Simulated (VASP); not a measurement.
Here is a VASP 6.6.1 calculation.

The input INCAR:

```
SYSTEM = Si6As
PREC = Accurate ; ENCUT = 500
EDIFF = 1E-6 ; ISMEAR = 0
SIGMA = 0.2 ; LREAL = .False.
LASPH = .True. ; NELM = 120
ALGO = Normal ; ISIF = 2
LWAVE = .False. ; LCHARG = .False.
GGA = PE ; NBANDS = 24
GGA_COMPAT = .False.
```

Contents of KPOINTS:

```
Automatic mesh
0
Gamma
  3 3 3
  0 0 0
```

Contents of POSCAR:

```
Si6As
1.0
    6.4977447015      0.0000000000      0.0000000000
   -3.2488723508      5.6272119788      0.0000000000
    0.0000000000      0.0000000000      4.9172147981
Si As
6 1
Direct
    0.7913341196      0.2086658804      0.7417414535
    0.7913341196      0.5826682392      0.7417414535
    0.4173317608      0.2086658804      0.7417414535
    0.7913341196      0.2086658804      0.2582585465
    0.7913341196      0.5826682392      0.2582585465
    0.4173317608      0.2086658804      0.2582585465
    0.0000000000      0.0000000000      0.0000000000
```

Potentials or basis: VASP PAW PBE potentials, release 64 (Si, As).

Launch:

```sh
$ cat potpaw_PBE.64/Si/POTCAR potpaw_PBE.64/As/POTCAR > POTCAR
$ mpirun -np 1 vasp_std > vasp.out
```

Task: Predict the pressure.

Result: 0.3 GPa.

Task: What does it give for the largest force?

Result: 0.004 eV/Å.

Task: Predict the band gap on the k mesh.

Result: Zero (an odd number of electrons rules out a gap without spin polarisation).

Forces on the atoms (eV/Å):
```
Si   0.001 -0.001 -0.004
Si   0.000  0.001 -0.004
Si  -0.001 -0.001 -0.004
Si   0.001 -0.001  0.004
Si   0.000  0.001  0.004
Si  -0.001 -0.001  0.004
As   0.000  0.000  0.000
```

Caveat: the k points lie up to 0.43 Å⁻¹ apart, too coarse for converged energies and pressures of a metal; an odd number of electrons without spin polarisation forces a metal; a magnetic or distorted state may lie lower.

Timing: the PBE single point behind this (7 atoms in its input) took 25 s (wall time) on one MPI rank of Intel Xeon (Emerald Rapids). The host was shared with other jobs.
